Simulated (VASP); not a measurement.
Set up this calculation in VASP 6.6.1, as the native input.

```yaml
Task: relaxation of cell and atoms
Functional: PBEsol
Potentials_or_basis: VASP PAW PBE potentials, release 64 (Tl_d)
Cutoff: 500 eV
k_mesh: 8 × 8 × 5
Occupations: fermi-dirac, width 0.05 eV
Spin: no spin polarisation
Dipole_correction: no
Further_INCAR_settings: ALGO = Normal; EDIFF = 1e-07; IBRION = 2; EDIFFG = -0.02; NSW = 80; ISIF = 3
```

The structure of Tl lies in POSCAR:

```
Tl
1.0
    3.4560000000      0.0000000000      0.0000000000
   -1.7280000000      2.9929838000      0.0000000000
    0.0000000000      0.0000000000      5.5250000000
Tl
2
Direct
    0.3333333300      0.6666666700      0.2500000000
    0.6666666700      0.3333333300      0.7500000000
```

The input as run:

INCAR

```
  PREC = Accurate
  ENCUT = 500
  EDIFF = 1E-7
  ISMEAR = -1
  SIGMA = 0.05
  LREAL = False
  LASPH = True
  NELM = 120
  ALGO = Normal
  ISIF = 3
  LWAVE = False
  LCHARG = False
  GGA = PS
  IBRION = 2
  NSW = 80
  EDIFFG = -0.02
  GGA_COMPAT = False
  NELMIN = 4
```

KPOINTS

```
regular mesh
0
Gamma
  8 8 5
```

Potentials or basis: VASP PAW PBE potentials, release 64 (Tl_d).

Launch:

```sh
$ cat potpaw_PBE.64/Tl_d/POTCAR > POTCAR
$ mpirun -np 1 vasp_std > vasp.out
```

Results of the run:

| Item | Value |
| --- | --- |
| Relaxed volume | 28.66 Å³/atom |
| Relaxed cell | a = 3.425 Å, b = 3.425 Å, c = 5.642 Å, α = 90.00°, β = 90.00°, γ = 120.00° |
| Space group after relaxing (to 0.1 Å) | P6_3/mmc (No. 194) |
| Energy gained by relaxing | 2.6 meV/atom |
| Ionic steps | 5 |
| Pressure after relaxing | 0.0 GPa |
| Band gap on the k mesh | zero (bands 13 and 14 overlap by 3.71 eV) |

Caveat: the PAW data sets were made with another functional, which shifts forces and pressure a little; spin-orbit coupling is left out, which moves the levels of the heavy elements.

Wall time 81 s on 1 thread of AMD EPYC 7R43 64-Core Processor (Zen 3), with other jobs on the host, peak memory 0.15 GiB.
